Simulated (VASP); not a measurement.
A run of VASP 6.6.1 is set up as follows.

Contents of INCAR:

```
PREC = Accurate
ENCUT = 500
EDIFF = 1E-6
ISMEAR = -1
SIGMA = 0.01
LREAL = False
LASPH = True
NELM = 120
ALGO = Normal
ISIF = 2
LWAVE = False
LCHARG = False
GGA = PS
NBANDS = 17
GGA_COMPAT = False
```

File KPOINTS:

```
Automatic mesh
0
Gamma
  7 7 7
```

Contents of POSCAR:

```
SnSe
1.0
    0.0000000000      3.0401000000      3.0100000000
    3.0401000000      0.0000000000      3.0100000000
    3.0401000000      3.0401000000      0.0000000000
Sn Se
1 1
Direct
    0.0000000000      0.0000000000      0.0000000000
    0.5000000000      0.5000000000      0.5000000000
```

Potentials or basis: VASP PAW PBE potentials, release 64 (Sn_d, Se).

The run is started by

```bash
$ cat potpaw_PBE.64/Sn_d/POTCAR potpaw_PBE.64/Se/POTCAR > POTCAR
$ mpirun -np 1 vasp_std > vasp.out
```

Problem. Estimate the pressure.

Solution. -2.8 GPa.

Problem. Predict the band gap on the k mesh.

Solution. 0.74 eV (least direct gap 0.74 eV).

Stress tensor (GPa, compression positive):
```
-3.13  0.00  0.00
 0.00 -3.13  0.00
 0.00  0.00 -2.08
```

Caveat: the cell differs from its parent crystal (equal xx and yy strain of +1 %); semilocal functionals underestimate gaps, and a narrow one can read as zero; the PAW data sets were made with another functional, which shifts forces and pressure a little; spin-orbit coupling is left out, which moves the levels of the heavy elements. A k mesh can miss the band edges.

The PBEsol single point behind this (2 atoms in its input) took 45 s of wall time on one MPI rank of Intel Xeon 8259CL. The host was shared with other jobs, which can slow a run.
